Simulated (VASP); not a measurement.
# Be: single point with PBEsol

Be:

```xyz
2
Lattice="2.1521 0.0000 0.0000 -1.0760 1.8637 0.0000 0.0000 0.0000 3.4092" Properties=species:S:1:pos:R:3 pbc="T T T"
Be    0.0000    1.2425    0.8523
Be    1.0760    0.6212    2.5569
```

| Quantity | Value |
| --- | --- |
| Program | VASP 6.6.1 |
| Task | single point |
| Functional | PBEsol |
| Potentials or basis | VASP PAW PBE potentials, release 64 (Be) |
| Cutoff | 520 eV |
| k mesh | 24 × 24 × 12 |
| Occupations | fermi-dirac, width 0.1 eV |
| Spin | no spin polarisation |

| Property | Result |
| --- | --- |
| Pressure | 21.7 GPa |
| Band gap on the k mesh | zero (bands 2 and 3 overlap by 2.23 eV) |

Stress tensor (GPa, compression positive):
```
21.71  0.00  0.00
 0.00 21.71  0.00
 0.00  0.00 21.79
```

Levels at points of the mesh, in eV from the Fermi level:
| k point | band 1 | band 2 | band 3 | band 4 | band 5 | band 6 | band 7 |
| --- | --- | --- | --- | --- | --- | --- | --- |
| (0.00, 0.00, 0.00) | -12.13 | -5.06 | 1.57 | 18.06 | 18.06 | 21.17 | 21.17 |
| (0.50, 0.00, 0.00) | -5.56 | -3.23 | 3.99 | 7.01 | 7.73 | 10.59 | 11.35 |
| (0.00, 0.00, 0.50) | -9.88 | -9.88 | 11.80 | 11.80 | 19.90 | 19.90 | 19.90 |
| (0.50, 0.00, 0.50) | -4.07 | -4.07 | 2.11 | 2.11 | 13.47 | 13.47 | 17.16 |

It took 15 s on 1 thread of Intel Xeon 8481C, with other jobs on the host, peak memory 0.15 GiB.

Caveat: the cell stands under pressure; the PAW data sets were made with another functional, which shifts forces and pressure a little.
